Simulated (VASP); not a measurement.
The system is CaS (Oldhamite).

```
Ca S
1.0
     0.00000    2.84300    2.84300
     2.84300    0.00000    2.84300
     2.84300    2.84300    0.00000
Ca S
1 1
Cartesian
  0.0000 0.0000 0.0000
  2.8430 2.8430 2.8430
```

Base run:

* Program: VASP 6.6.1
* Functional: PBE
* Potentials or basis: VASP PAW PBE potentials, release 64 (Ca_sv, S)
* Cutoff: 500 eV
* k mesh: 8 × 8 × 8
* Occupations: fermi-dirac, width 0.05 eV
* Spin: no spin polarisation

Its results: band gap on the k mesh 2.35 eV, indirect (least direct gap 3.16 eV); pressure 1.0 GPa.

Q: The run is repeated on the same cell with these changes: functional from PBE to PBEsol. What comes out?

A: Band gap on the k mesh 2.22 eV, indirect (least direct gap 3.05 eV); pressure -1.5 GPa.

PBEsol binds more tightly than PBE, so the same cell stands under less pressure.

Caveats: the PAW data sets were made with another functional, which shifts forces and pressure a little (some runs).

A k mesh can miss the band edges.

Wall times with 2 atoms in the input: PBE single point, 9.3 s on one MPI rank of Intel Xeon 6975P-C (Granite Rapids); PBEsol single point, 24 s on one MPI rank of AMD EPYC 7R43 (Zen 3). Launch command: `mpirun -np 1 vasp_std > vasp.out`. Each time covers all that its run computed. The hosts were shared with other jobs.
